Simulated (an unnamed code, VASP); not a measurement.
# Two plane-wave programs on Y

File INCAR:

```
PREC = Accurate
ENCUT = 500
EDIFF = 1E-7
ISMEAR = 0
SIGMA = 0.1
LREAL = False
LASPH = True
NELM = 120
ALGO = Normal
ISIF = 3
LWAVE = False
LCHARG = False
GGA = PE
IBRION = 2
NSW = 100
EDIFFG = -0.01
GGA_COMPAT = False
NELMIN = 4
```

Contents of KPOINTS:

```
regular mesh
0
Gamma
  14 14 14
```

POSCAR

```
Y
1.0
    0.0000000000      2.5294770338      2.5294770338
    2.5294770338      0.0000000000      2.5294770338
    2.5294770338      2.5294770338      0.0000000000
Y
1
Direct
    0.5000000000      0.5000000000      0.5000000000
```

Input for the unnamed code:

```yaml
crystal:
  lattice:
    - [0.0, 2.5294770338, 2.5294770338]
    - [2.5294770338, 0.0, 2.5294770338]
    - [2.5294770338, 2.5294770338, 0.0]
  atoms:
    - { symbol: "Y", position: [0.5, 0.5, 0.5] }
basis:
  ecutwfc: 420
kpoints:
  mp_grid: { grid: [14, 14, 14] }
hamiltonian:
  xc: pbe
scf:
  occupations: { method: gaussian, width: 0.1 }
output:
  forces: true
  stress: true
  eigenvalues: true
relax:
  adjacent_minimum: "off"
  f_tol: 0.01
  max_steps: 80
  cell: { stress_tol: 0.05 }
```

Alike in both runs: task relaxation of cell and atoms; functional PBE; k mesh 14 × 14 × 14; occupations gaussian, width 0.1 eV; no spin polarisation.

```csv
,VASP,unnamed code
version,VASP 6.6.1,unnamed code
potentials or method,"VASP PAW PBE potentials, release 64 (Y_sv)","scalar-relativistic, plane waves, PAW"
plane-wave cutoff (eV),500,420
valence electrons in the cell,11,11
```

```tsv
	VASP	unnamed code	unnamed code less VASP
gap on the k mesh at the Fermi level, each at its own relaxed structure (eV)	none	none	-
relaxed volume (Å³/atom)	32.37	32.44	+0.076
relaxed length of the cell vector where the two differ most in proportion (Å)	3.577	3.580	+0.0028
```

A gap of «none» marks a metal or a gap that the smearing closes.

Noted on VASP's run: the relaxation stopped at its first step, so nothing moved.
